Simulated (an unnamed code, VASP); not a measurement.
# Pb: VASP beside the unnamed code

```
Pb
1.0
     0.06878    3.47339    3.47339
     3.47339    0.06878    3.47339
     3.47339    3.47339    0.06878
Pb
2
Direct
  0.00000 0.00000 0.00000
  0.25000 0.25000 0.25000
```

Change from the starting cell: equal xy, yz and zx shear strains of +2 %.

Alike in both runs: task single point; functional LDA; k mesh 8 × 8 × 8; occupations fermi-dirac, width 0.05 eV; no spin polarisation.

|  | VASP | unnamed code |
| --- | --- | --- |
| version | VASP 6.6.1 | unnamed code |
| potentials or method | VASP PAW LDA potentials, release 64 (Pb_d), cutoff 520 eV | all-electron LAPW, scalar-relativistic |

VASP gave:

```
pressure (GPa)                                                : -0.7
traceless stress, the component that is largest in VASP (GPa) : -0.65
rms of the force components (eV/Å)                            : 0.116
```

**Question.** Which values does the unnamed code return?

**Answer.** Pressure (GPa): -0.7; traceless stress, the component that is largest in VASP (GPa): -0.64; rms of the force components (eV/Å): 0.114.

LDA's correlation is that of Perdew and Zunger in VASP and of Perdew and Wang (1992) in the unnamed code. Atom by atom the forces differ by 0.002 eV/Å (rms over components). The unnamed code ran all-electron here, and VASP with PAW potentials.

Neither program's run includes spin-orbit coupling.

Time and hardware:

- unnamed code: 35 s of wall time on 1 thread of an Intel Xeon Platinum 8488C (Sapphire Rapids), started by `dft run input.yaml --threads 1 --pin off --max-ram 3072MiB --backend cpu --events-out ev --progress --plain --runs-dir out`.

Each time is that of a single run on a host shared with other jobs, which can slow it. A run may also have computed things that aren't shown. The unnamed code was a development build.
